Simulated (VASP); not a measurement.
TePt:

```
Pt Te
1.0
     3.55919    0.00000    0.00000
     0.00000    3.55919    0.00000
     0.00000    0.00000    3.55919
Pt Te
1 1
Cartesian
  0.0000 0.0000 0.0000
  1.7796 1.7796 1.7796
```

Base run:

| Quantity | Value |
| --- | --- |
| Program | VASP 6.6.1 |
| Functional | r2SCAN |
| Potentials or basis | VASP PAW PBE potentials, release 64 (Pt, Te) |
| Cutoff | 550 eV |
| k mesh | 8 × 8 × 8 |
| Occupations | fermi-dirac, width 0.05 eV |
| Spin | no spin polarisation |
| Hubbard terms | Pt d U = 2.0 eV |

Its results: band gap on the k mesh zero (bands 8 and 9 overlap by 3.24 eV); pressure -11.8 GPa.

**Question.** After a change of settings the same cell gave: band gap on the k mesh zero (bands 8 and 9 overlap by 2.81 eV); pressure -13.6 GPa. Which change was it?
A. hubbard terms from Pt d U = 2.0 eV to Pt d U = 8.0 eV
B. functional from r2SCAN to PBE; cutoff from 550 eV to 500 eV; hubbard terms from Pt d U = 2.0 eV to none
C. hubbard terms from Pt d U = 2.0 eV to Pt d U = 5.0 eV

**Answer.** A.

Caveats: the cell stands under tension; the PAW data sets were made with another functional, which shifts forces and pressure a little; spin-orbit coupling is left out, which moves the levels of the heavy elements; U without spin polarisation on a metal has little footing; the U is typed as a test and isn't derived for this compound.

Wall time of the runs with 2 atoms in the input: PBE single point, 18 s; r2SCAN+U single point (3 runs), 57 to 86 s each. They ran on one MPI rank of Intel Xeon 8481C. Launch command: `mpirun -np 1 vasp_std > vasp.out`. This isn't a like-for-like benchmark. The hosts were shared, so the times are rough.
